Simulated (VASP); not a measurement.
# Sr4Bi (Pm-3m) in VASP: further runs

Runs on Sr4Bi. Level: PBE. Tasks: single point, relaxation of cell and atoms.

Program: VASP 6.6.1. These are calculated values, not measurements. Logs are shortened: lines on timing, memory, paths and dates and some standing lists are left out, and cuts for length are marked.

### 1 The cell of the first run

It takes space group Pm-3m (No. 221, cubic). Conventional cell: a = 6.483 Å, b = 6.483 Å, c = 6.483 Å, α = 90.00°, β = 90.00°, γ = 90.00°. Within 4.3 Å of Sr (site symmetry 4/mmm) lie 2 Sr at 3.24 Å. Within 4.3 Å of Sr (site symmetry m-3m) lie 6 Sr at 3.24 Å.

The cell was generated, and may not be a known phase.

### 2 Single point, PBE

INCAR

```
SYSTEM = Sr4Bi
PREC = Accurate
ENCUT = 500
EDIFF = 1E-6
ISMEAR = 0
SIGMA = 0.2
LREAL = .FALSE.
LASPH = .TRUE.
NELM = 120
ALGO = Normal
ISIF = 2
LWAVE = .FALSE.
LCHARG = .TRUE.
GGA = PE
LELF = .TRUE.
LVHAR = .TRUE.
NBANDS = 36
GGA_COMPAT = .FALSE.
```

KPOINTS

```
regular mesh
0
G
  3 3 3
  0 0 0
```

POSCAR

```
Sr4Bi
1.0
    6.4832197039      0.0000000000      0.0000000000
    0.0000000000      6.4832197039      0.0000000000
    0.0000000000      0.0000000000      6.4832197039
Sr Bi
4 1
Direct
    0.5000000000      0.0000000000      0.0000000000
    0.0000000000      0.5000000000      0.0000000000
    0.0000000000      0.0000000000      0.5000000000
    0.0000000000      0.0000000000      0.0000000000
    0.5000000000      0.5000000000      0.5000000000
```

Potentials or basis: VASP PAW PBE potentials, release 64 (Sr_sv, Bi_d).

Run with:

```console
$ cat potpaw_PBE.64/Sr_sv/POTCAR potpaw_PBE.64/Bi_d/POTCAR > POTCAR
$ mpirun -np 1 vasp_std > vasp.out
```

OUTCAR:

```text
SYSTEM = Sr4Bi
   PREC = Accurate
   ENCUT = 500
   EDIFF = 1E-6
   ISMEAR = 0
   LREAL = .FALSE.
   LASPH = .TRUE.
   NELM = 120
   ISIF = 2
   GGA = PE

 ion  position               nearest neighbor table
   1  0.500  0.000  0.000-   4 3.24   4 3.24   2 4.58   3 4.58   2 4.58   2 4.58   3 4.58   3 4.58
                             3 4.58   2 4.58
   2  0.000  0.500  0.000-   4 3.24   4 3.24   1 4.58   3 4.58   1 4.58   3 4.58   3 4.58   3 4.58
                             1 4.58   1 4.58
   3  0.000  0.000  0.500-   4 3.24   4 3.24   1 4.58   1 4.58   2 4.58   2 4.58   2 4.58   2 4.58
                             1 4.58   1 4.58
   4  0.000  0.000  0.000-   1 3.24   2 3.24   3 3.24   3 3.24   2 3.24   1 3.24
   5  0.500  0.500  0.500-

  LATTYP: Found a simple cubic cell.
 ALAT       =     6.4832197039

  Lattice vectors:

 A1 = (   6.4832197039,   0.0000000000,   0.0000000000)
 A2 = (   0.0000000000,   6.4832197039,   0.0000000000)
 A3 = (   0.0000000000,   0.0000000000,   6.4832197039)

Analysis of symmetry for initial positions (statically):
=====================================================================
 Subroutine PRICEL returns:
 Original cell was already a primitive cell.

 Routine SETGRP: Setting up the symmetry group for a
 simple cubic supercell.

 Subroutine GETGRP returns: Found 48 space group operations
 (whereof 48 operations were pure point group operations)
 out of a pool of 48 trial point group operations.

The static configuration has the point symmetry O_h .

Analysis of symmetry for dynamics (positions and initial velocities):
=====================================================================
 Subroutine PRICEL returns:
 Original cell was already a primitive cell.

 Routine SETGRP: Setting up the symmetry group for a
 simple cubic supercell.

 Subroutine GETGRP returns: Found 48 space group operations
 (whereof 48 operations were pure point group operations)
 out of a pool of 48 trial point group operations.

The dynamic configuration has the point symmetry O_h .

 Subroutine INISYM returns: Found 48 space group operations
 (whereof 48 operations are pure point group operations),
 and found     1 'primitive' translations

----------------------------------------------------------------------------------------

                                     Primitive cell

  volume of cell :     272.5036

  direct lattice vectors                    reciprocal lattice vectors
     6.483219704  0.000000000  0.000000000     0.154244349  0.000000000  0.000000000
     0.000000000  6.483219704  0.000000000     0.000000000  0.154244349  0.000000000
     0.000000000  0.000000000  6.483219704     0.000000000  0.000000000  0.154244349

  length of vectors
     6.483219704  6.483219704  6.483219704     0.154244349  0.154244349  0.154244349

  position of ions in fractional coordinates (direct lattice)
     0.500000000  0.000000000  0.000000000
     0.000000000  0.500000000  0.000000000
     0.000000000  0.000000000  0.500000000
     0.000000000  0.000000000  0.000000000
     0.500000000  0.500000000  0.500000000

  ion indices of the primitive-cell ions
   primitive index   ion index
                 1           1
                 2           2
                 3           3
                 4           4
                 5           5

----------------------------------------------------------------------------------------

 KPOINTS: regular mesh

Automatic generation of k-mesh.
 Grid dimensions read from file:
 generate k-points for:    3    3    3

 Generating k-lattice:

  Cartesian coordinates                     Fractional coordinates (reciprocal lattice)
     0.051414783  0.000000000  0.000000000     0.333333333  0.000000000  0.000000000
     0.000000000  0.051414783  0.000000000     0.000000000  0.333333333  0.000000000
     0.000000000  0.000000000  0.051414783     0.000000000  0.000000000  0.333333333

  Length of vectors
     0.051414783  0.051414783  0.051414783

  Shift w.r.t. Gamma in fractional coordinates (k-lattice)
     0.000000000  0.000000000  0.000000000

 Subroutine IBZKPT returns following result:
 ===========================================

 Found      4 irreducible k-points:

 Following reciprocal coordinates:
            Coordinates               Weight
  0.000000  0.000000  0.000000      1.000000
  0.333333  0.000000  0.000000      6.000000
  0.333333  0.333333  0.000000     12.000000
  0.333333  0.333333  0.333333      8.000000
   k-points           NKPTS =      4   k-points in BZ     NKDIM =      4   number of bands    NBANDS=     36
   number of dos      NEDOS =    301   number of ions     NIONS =      5
   total plane-waves  NPLWV = 110592
   dimension x,y,z NGX =    48 NGY =   48 NGZ =   48
   dimension x,y,z NGXF=    96 NGYF=   96 NGZF=   96
   ions per type =               4   1
   NGX,Y,Z   is equivalent  to a cutoff of  12.31, 12.31, 12.31 a.u.
   NGXF,Y,Z  is equivalent  to a cutoff of  24.62, 24.62, 24.62 a.u.
 SYSTEM =  Sr4Bi
   PREC   = accura    normal or accurate (medium, high low for compatibility)
   ISTART =      0    job   : 0-new  1-cont  2-samecut
   ICHARG =      2    charge: 1-file 2-atom 10-const
   ISPIN  =      1    spin polarized calculation?
   LNONCOLLINEAR =      F non collinear calculations
   LSORBIT =      F    spin-orbit coupling
   LASPH  =      T    aspherical Exc in radial PAW
   ENCUT  =  500.0 eV  36.75 Ry    6.06 a.u.  11.82 11.82 11.82*2*pi/ulx,y,z
   NELM   =    120;   NELMIN=  2; NELMDL= -5     # of ELM steps
   EDIFF  = 0.1E-05   stopping-criterion for ELM
   LREAL  =      F    real-space projection
   EDIFFG = 0.1E-04   stopping-criterion for IOM
   NSW    =      0    number of steps for IOM
   IBRION =     -1    ionic relax: 0-MD 1-quasi-New 2-CG
   NFREE  =      0    steps in history (QN), initial steepest desc. (CG)
   ISIF   =      2    stress and relaxation
   ISYM   =      2    0-nonsym 1-usesym 2-fastsym
   POTIM  = 0.5000    time-step for ionic-motion
   TEBEG  =    0.0;   TEEND  =   0.0 temperature during run
   PSTRESS=    0.0 pullay stress
   NELECT =      55.0000    total number of electrons
   NUPDOWN=      -1.0000    fix difference up-down
   EMIN   =  10.00;   EMAX   =-10.00  energy-range for DOS
   EFERMI =   0.00;   METHOD = LEGACY
   ISMEAR =     0;   SIGMA  =   0.20  broadening in eV -4-tet -1-fermi 0-gaus
   EFERMI_NEDOS =   21; number of points for ismear=-14 and -15
   IALGO  =     38    algorithm
   IMIX   =      4    mixing-type and parameters
     AMIX     =   0.40;   BMIX     =  1.00
     AMIX_MAG =   1.60;   BMIX_MAG =  1.00
  volume/ion in A,a.u.               =      54.50       367.79
  Fermi-wavevector in a.u.,A,eV,Ry     =   0.960296  1.814696 12.546855  0.922168
  Thomas-Fermi vector in A             =   2.089567
   LORBIT       =      0    0 simple, 1 ext, 2 COOP (PROOUT), +10 PAW based schemes
   GGA     = PE    functional components
   LHFCALC =     F    Hartree Fock is set to
   AEXX    =    0.0000 exact exchange contribution
   IVDW    =     0    specifies the selected vdW correction
   LEPSILON=     F    determine dielectric tensor
   LRPA    =     F    only Hartree local field effects (RPA)
 non-spin polarized calculation
 Gauss-broadening in eV      SIGMA  =   0.20
  energy-cutoff  :      500.00
  volume of cell :      272.50
 maximum number of plane-waves:      6947
 NGX is ok and might be reduce to    48
   NGX = 23   NGY = 23   NGZ = 23

 number of electron      55.0000000 magnetization

 Free energy of the ion-electron system (eV)
  ---------------------------------------------------
  ext. energy  EPLUGINS =         0.00000000
  ---------------------------------------------------
  free energy    TOTEN  =        -6.78163254 eV

  energy without entropy =       -6.57917643  energy(sigma->0) =       -6.68040448

 E-fermi :   1.4754     XC(G=0):  -7.3292

 val. band max:        1.4288949579   @ k =   0.3333   0.0000   0.0000
 cond. band min:       1.5129929100   @ k =   0.3333   0.3333   0.0000
 fundamental gap:      0.0840979521
 Fermi energy:         1.4753724133

 k-point     1 :       0.0000    0.0000    0.0000
  band No.  band energies     occupation
      1     -35.2037      2.00000
      2     -35.1676      2.00000
      3     -35.1676      2.00000
      4     -34.7653      2.00000
      5     -20.7446      2.00000
      6     -20.7446      2.00000
[... 28 lines left out ...]
     35       3.9544      0.00000
     36       3.9544      0.00000

 k-point     2 :       0.3333    0.0000    0.0000
  band No.  band energies     occupation
      1     -35.1954      2.00000
      2     -35.1690      2.00000
      3     -35.1676      2.00000
      4     -34.7732      2.00000
      5     -20.7446      2.00000
      6     -20.7446      2.00000
[... 28 lines left out ...]
     35       3.0429      0.00000
     36       3.4778      0.00000

 k-point     3 :       0.3333    0.3333    0.0000
  band No.  band energies     occupation
      1     -35.1870      2.00000
      2     -35.1692      2.00000
      3     -35.1686      2.00000
      4     -34.7815      2.00000
      5     -20.7446      2.00000
      6     -20.7446      2.00000
[... 28 lines left out ...]
     35       3.3883      0.00000
     36       3.7779      0.00000

 k-point     4 :       0.3333    0.3333    0.3333
  band No.  band energies     occupation
      1     -35.1788      2.00000
      2     -35.1692      2.00000
      3     -35.1692      2.00000
      4     -34.7902      2.00000
      5     -20.7446      2.00000
      6     -20.7446      2.00000
[... 28 lines left out ...]
     35       3.7356      0.00000
     36       3.8056      0.00000

------------------------ aborting loop because EDIFF is reached ----------------------------------------

  FORCE on cell =-STRESS in cart. coord.  units (eV):
  Direction    XX          YY          ZZ          XY          YZ          ZX
  --------------------------------------------------------------------------------------
  -------------------------------------------------------------------------------------
  Total        0.5395505      0.5395505      0.5395505      0.0000000      0.0000000     -0.0000000
  in kB        3.1722725      3.1722725      3.1722725      0.0000000      0.0000000     -0.0000000
  external PRESSURE =       3.1722725 kB  Pullay stress =       0.0000000 kB

 VOLUME and BASIS-vectors are now :
 -----------------------------------------------------------------------------
  energy-cutoff  :      500.00
  volume of cell :      272.50
      direct lattice vectors                 reciprocal lattice vectors
     6.483219704  0.000000000  0.000000000     0.154244349  0.000000000  0.000000000
     0.000000000  6.483219704  0.000000000     0.000000000  0.154244349  0.000000000
     0.000000000  0.000000000  6.483219704     0.000000000  0.000000000  0.154244349

 POSITION                                       TOTAL-FORCE (eV/Angst)
 -----------------------------------------------------------------------------------
      3.24161      0.00000      0.00000         0.000000      0.000000      0.000000
      0.00000      3.24161      0.00000         0.000000      0.000000      0.000000
      0.00000      0.00000      3.24161         0.000000      0.000000      0.000000
      0.00000      0.00000      0.00000         0.000000      0.000000      0.000000
      3.24161      3.24161      3.24161         0.000000      0.000000      0.000000
 -----------------------------------------------------------------------------------
    total drift:                                0.000000     -0.000000      0.000000

  FREE ENERGIE OF THE ION-ELECTRON SYSTEM (eV)
  ---------------------------------------------------
  free  energy   TOTEN  =        -6.7816325356 eV

  energy  without entropy=       -6.5791764329  energy(sigma->0) =       -6.68040448
```

It used 52 s of CPU time on 1 thread of Intel Xeon 8481C, with other jobs on the host.

Results:

```
Free energy            : -6.7816 eV
Pressure               : 0.3 GPa
Band gap on the k mesh : zero (an odd number of electrons rules out a gap without spin polarisation)
```

Levels at points of the mesh, in eV from the Fermi level:
| k point | band 24 | band 25 | band 26 | band 27 | band 28 | band 29 | band 30 | band 31 | band 32 | band 33 |
| --- | --- | --- | --- | --- | --- | --- | --- | --- | --- | --- |
| (0.00, 0.00, 0.00) | -0.64 | -0.64 | -0.64 | -0.31 | -0.31 | -0.31 | -0.08 | -0.08 | 0.81 | 1.21 |

Caveat: spin-orbit coupling is left out, which moves the levels of the heavy elements.

(Continued in part 2 of 2.)

The gap in the log of VASP goes by the Fermi energy; the results here count the filled bands.